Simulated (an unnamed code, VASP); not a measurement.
## KPt: VASP beside the unnamed code

File INCAR:

```
SYSTEM = KPt
PREC = Accurate
ENCUT = 520
EDIFF = 1E-7
ISMEAR = 0
SIGMA = 0.15
LREAL = .False.
LASPH = .True.
NELM = 100
ALGO = Normal
ISIF = 2
LWAVE = .False.
LCHARG = .False.
GGA = PE
NBANDS = 16
```

File KPOINTS:

```
Automatic mesh
0
Gamma
  18 18 10
  0 0 0
```

File POSCAR:

```
KPt
1.0
    3.0008472788      0.0000000000      0.0000000000
   -1.5004236394      2.5988099763      0.0000000000
    0.0000000000      0.0000000000      5.3455780000
K Pt
1 1
Direct
    0.3333333333      0.6666666667      0.5000000000
    0.0000000000      0.0000000000     -0.0187070509
```

Input for the unnamed code:

```yaml
crystal:
  lattice:
    - [3.0008472788, 0.0, 0.0]
    - [-1.5004236394, 2.5988099763, 0.0]
    - [0.0, 0.0, 5.345578]
  atoms:
    - { symbol: K, position: [0.3333333333, 0.6666666667, 0.5] }
    - { symbol: Pt, position: [0.0, 0.0, -0.0187070509] }
basis:
  ecutwfc: 420
kpoints:
  mp_grid: { grid: [18, 18, 10] }
hamiltonian:
  xc: pbe
scf:
  occupations: { method: gaussian, width: 0.15 }
output:
  forces: true
  stress: true
  eigenvalues: true
```

Change from the starting cell: all Pt atoms moved -0.100 Å, as atom 2 along Cartesian [0 0 1].

Alike in both runs: task single point; functional PBE; k mesh 18 × 18 × 10; occupations gaussian, width 0.15 eV; no spin polarisation.

|  | VASP | unnamed code |
| --- | --- | --- |
| version | VASP 6.6.1 | unnamed code |
| potentials or method | VASP PAW PBE potentials, release 64 (K_sv, Pt) | scalar-relativistic, plane waves, PAW |
| plane-wave cutoff (eV) | 520 | 420 |
| valence electrons in the cell | 19 | 27 |

The unnamed code gave:

```
gap on the k mesh at the Fermi level (eV)                     : none
pressure (GPa)                                                : 0.5
traceless stress, the component that is largest in VASP (GPa) : 0.56
rms of the force components (eV/Å)                            : 0.227
```

Question: What did VASP give for the same quantities?

Answer: gap on the k mesh at the Fermi level (eV): none; pressure (GPa): 0.7; traceless stress, the component that is largest in VASP (GPa): 0.58; rms of the force components (eV/Å): 0.231.

Atom by atom the forces differ by 0.004 eV/Å (rms over components). A gap of «none» marks a metal or a gap that the smearing closes. VASP's potentials hold 19 valence electrons a cell and the unnamed code's 27, so a difference there can come from the potentials and not from the codes.

Spin-orbit coupling is off throughout.

Cost of the runs:

|  | VASP | unnamed code |
| --- | --- | --- |
| wall time | not given | 22 s |
| run on | 1 core | 1 thread |
| processor | Intel Xeon 6975P-C (Granite Rapids) | not recorded |
| launch command | `mpirun -np 1 vasp_std > vasp.out` | `dft run input.yaml --threads 1 --pin off --max-ram 1228MiB --backend cpu --events-out ev --progress --plain --runs-dir out` |

Each time is that of a single run on a shared host, so it is rough. A run may also have computed things that aren't shown. The unnamed code was a development build.
